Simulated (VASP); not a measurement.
A run of VASP 6.6.1:

POSCAR

```
FeIBr
1.0
    3.6482798304      0.0000000000      0.0000000000
   -1.8241399152      3.1595030132      0.0000000000
    0.0000000000      0.0000000000     30.5051164816
Fe Br I
1 1 1
Direct
    0.3333333333      0.6666666667      0.2906702253
    0.6666666667      0.3333333333      0.3486906737
    0.6666666667      0.3333333333      0.2457365244
```

File INCAR.step1:

```
SYSTEM = FeIBr
PREC     = Accurate       ! precision mode
ENCUT    = 520            ! plane-wave cutoff, eV
ISMEAR   = 0              ! smearing method
SIGMA    = 0.01           ! smearing width, eV
LREAL    = .False.        ! projectors in reciprocal space
LASPH    = .True.         ! aspherical terms in the spheres
NELM     = 100            ! most SCF steps
LDIPOL   = .True.       
IDIPOL   = 3            
DIPOL    = 0.5 0.5 0.295
NBANDS   = 18             ! bands
GGA      = PE             ! functional
ALGO     = Normal         ! electronic algorithm
EDIFF    = 1E-4           ! SCF threshold, eV
LWAVE    = .True.         ! write WAVECAR
LCHARG   = .False.        ! write CHGCAR
```

The input INCAR.step2:

```
SYSTEM = FeIBr
PREC     = Accurate       ! precision mode
ENCUT    = 520            ! plane-wave cutoff, eV
EDIFF    = 1E-7           ! SCF threshold, eV
ISMEAR   = 0              ! smearing method
SIGMA    = 0.01           ! smearing width, eV
LREAL    = .False.        ! projectors in reciprocal space
LASPH    = .True.         ! aspherical terms in the spheres
NELM     = 100            ! most SCF steps
ALGO     = Normal         ! electronic algorithm
ISIF     = 2              ! what is computed and relaxed
LWAVE    = .False.        ! write WAVECAR
LCHARG   = .True.         ! write CHGCAR
LDIPOL   = .True.       
IDIPOL   = 3            
DIPOL    = 0.5 0.5 0.295
METAGGA  = R2SCAN         ! meta-GGA
LMIXTAU  = .True.       
LELF     = .True.         ! ELF
LVHAR    = .True.       
LVACPOTAV= .True.       
NBANDS   = 18             ! bands
ISTART   = 1
```

KPOINTS

```
Automatic mesh
0
Gamma
  12 12 1
  0 0 0
```

Potentials or basis: VASP PAW PBE potentials, release 64 (Fe, Br, I).

Command:

```bash
$ cat potpaw_PBE.64/Fe/POTCAR potpaw_PBE.64/Br/POTCAR potpaw_PBE.64/I/POTCAR > POTCAR
$ cp INCAR.step1 INCAR
$ mpirun -np 1 vasp_std > vasp.out
$ cp INCAR.step2 INCAR
$ mpirun -np 1 vasp_std > vasp.out
```

Hardware: 1 thread of Intel Xeon 6975P-C (shared host).

Question: Estimate the wall time of this run.

Answer: Wall time 15 min on 1 thread of Intel Xeon 6975P-C, on a shared host, peak memory 0.6 GiB. Counts: k points 19.
